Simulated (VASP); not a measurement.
Input of a VASP 6.6.1 run:

INCAR

```
  PREC = Accurate
  ENCUT = 400
  EDIFF = 1E-6
  ISMEAR = 1
  SIGMA = 0.1
  LREAL = F
  LASPH = T
  NELM = 120
  ALGO = Normal
  ISIF = 2
  LWAVE = F
  LCHARG = F
  LDIPOL = T
  IDIPOL = 3
  DIPOL = 0.5 0.5 0.490
  GGA = PE
  NBANDS = 56
  GGA_COMPAT = F
  NELMDL = -8
```

Contents of KPOINTS:

```
Automatic mesh
0
Gamma
  15 15 1
```

File POSCAR:

```
TiAg
1.0
    2.9361876873      0.0000000000      0.0000000000
   -1.4680938437      2.5428131275      0.0000000000
    0.0000000000      0.0000000000     29.0839259367
Ti Ag
4 4
Direct
    0.3333333333      0.6666666667      0.2062995214
    0.6666666667      0.3333333333      0.2804006527
    0.3333333333      0.6666666667      0.3639697022
    0.6666666667      0.3333333333      0.4402105496
    0.6666666667      0.3333333333      0.5331859634
    0.3333333333      0.6666666667      0.6168148711
    0.0000000000      1.0000000000      0.6989071908
    0.6666666667      0.3333333333      0.7810492869
```

Potentials or basis: VASP PAW PBE potentials, release 64 (Ti_sv, Ag).

Run with:

```sh
$ cat potpaw_PBE.64/Ti_sv/POTCAR potpaw_PBE.64/Ag/POTCAR > POTCAR
$ mpirun -np 1 vasp_std > vasp.out
```

What does it give for the largest force?

0.013 eV/Å.

Estimate the band gap on the k mesh.

zero (bands 46 and 47 overlap by 0.89 eV).

Forces on the atoms (eV/Å):
```
Ti   0.000  0.000 -0.002
Ti   0.000  0.000  0.012
Ti   0.000  0.000 -0.010
Ti   0.000  0.000 -0.010
Ag   0.000  0.000  0.013
Ag   0.000  0.000  0.002
Ag   0.000  0.000 -0.001
Ag   0.000  0.000 -0.003
```

The PBE single point behind this (8 atoms in its input) needed 22 min (wall time) on one MPI rank of Intel Xeon 8259CL. The host was shared, so the time is rough.
